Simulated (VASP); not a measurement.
Write the native input for VASP 6.6.1 that does the following.

```yaml
Task: single point
Functional: PBE
Potentials_or_basis: VASP PAW PBE potentials, release 64 (Si, C)
Cutoff: 520 eV
k_mesh: 8 × 8 × 6
Occupations: gaussian, width 0.1 eV
Spin: no spin polarisation
Dipole_correction: no
Further_INCAR_settings: ALGO = Normal; EDIFF = 1e-06; NBANDS = 36
```

The structure of Si5C lies in POSCAR:

```
Si5C
1.0
    5.3703590014      0.0000000000      0.0028291580
    0.0000000000      4.8780299013      0.0000000000
   -0.0143421267      0.0000000000      6.9609625354
Si C
10 2
Direct
    0.9977597208      0.7616918205      0.5319089360
    0.8694862397      0.3896169638      0.1499545807
    0.0022402792      0.2616918205      0.4680910640
    0.1305137603      0.8896169638      0.8500454193
    0.9925923322      0.8814537868      0.1794649148
    0.0074076678      0.3814537868      0.8205350852
    0.5728388970      0.7020025222      0.6594084689
    0.5353620472      0.8258302831      0.1281676643
    0.4271611030      0.2020025222      0.3405915311
    0.4646379528      0.3258302831      0.8718323357
    0.4843414573      0.9393089319      0.8672733519
    0.5156585427      0.4393089319      0.1327266481
```

These files were run (other wordings do the same):

INCAR

```
PREC = Accurate
ENCUT = 520
EDIFF = 1E-6
ISMEAR = 0
SIGMA = 0.1
LREAL = False
LASPH = True
NELM = 100
ALGO = Normal
ISIF = 2
LWAVE = False
LCHARG = False
GGA = PE
NBANDS = 36
```

KPOINTS

```
regular mesh
0
Gamma
  8 8 6
```

Potentials or basis: VASP PAW PBE potentials, release 64 (Si, C).

Run with:

```console
$ cat potpaw_PBE.64/Si/POTCAR potpaw_PBE.64/C/POTCAR > POTCAR
$ mpirun -np 1 vasp_std > vasp.out
```

It gave:

- Pressure: -0.1 GPa
- Largest force: 0.006 eV/Å
- Band gap on the k mesh: zero (bands 24 and 25 overlap by 1.59 eV)

It took 12 min on 1 thread of Intel(R) Xeon(R) Platinum 8259CL CPU @ 2.50GHz (Skylake/Cascade Lake), with other jobs on the host, peak memory 0.68 GiB.
